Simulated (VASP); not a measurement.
Wanted: the native input for a VASP 6.6.1 run.

```
Task                   : single point
Functional             : PBE
Potentials or basis    : VASP PAW PBE potentials, release 64 (Ca_sv, Hf_pv, O)
Cutoff                 : 520 eV
k mesh                 : 12 × 12 × 8
Occupations            : gaussian, width 0.1 eV
Spin                   : no spin polarisation
Dipole correction      : no
Further INCAR settings : ALGO = Normal; EDIFF = 1e-06; NBANDS = 20
```

The structure of CaHfO lies in POSCAR:

```
CaHfO
1.0
    3.5909017890      0.0000000000      0.0000000000
   -1.7954508945      3.1098121717      0.0000000000
    0.0000000000      0.0000000000      6.3740526444
Ca Hf O
1 1 1
Direct
    0.0000000000      0.0000000000      0.5000000000
    0.6666666667      0.3333333333      0.0000000000
    0.3333333333      0.6666666667      0.5000000000
```

The cell was generated, and may not be a known phase.

The input as run:

INCAR

```
PREC = Accurate ; ENCUT = 520
EDIFF = 1E-6 ; ISMEAR = 0
SIGMA = 0.1 ; LREAL = F
LASPH = T ; NELM = 60
ALGO = Normal ; ISIF = 2
LWAVE = F ; LCHARG = F
GGA = PE ; NBANDS = 20
```

KPOINTS

```
regular mesh
0
Gamma
  12 12 8
```

Potentials or basis: VASP PAW PBE potentials, release 64 (Ca_sv, Hf_pv, O).

The run is started by

```bash
$ cat potpaw_PBE.64/Ca_sv/POTCAR potpaw_PBE.64/Hf_pv/POTCAR potpaw_PBE.64/O/POTCAR > POTCAR
$ mpirun -np 1 vasp_std > vasp.out
```

It gave:

```json
{
  "Pressure": "0.3 GPa",
  "Band gap on the k mesh": "zero (bands 13 and 14 overlap by 0.36 eV)"
}
```

Caveat: spin-orbit coupling is left out, which moves the levels of the heavy elements.

Wall time 58 s on 1 thread of Intel(R) Xeon(R) 6975P-C (Granite Rapids) (shared host), peak memory 0.29 GiB.
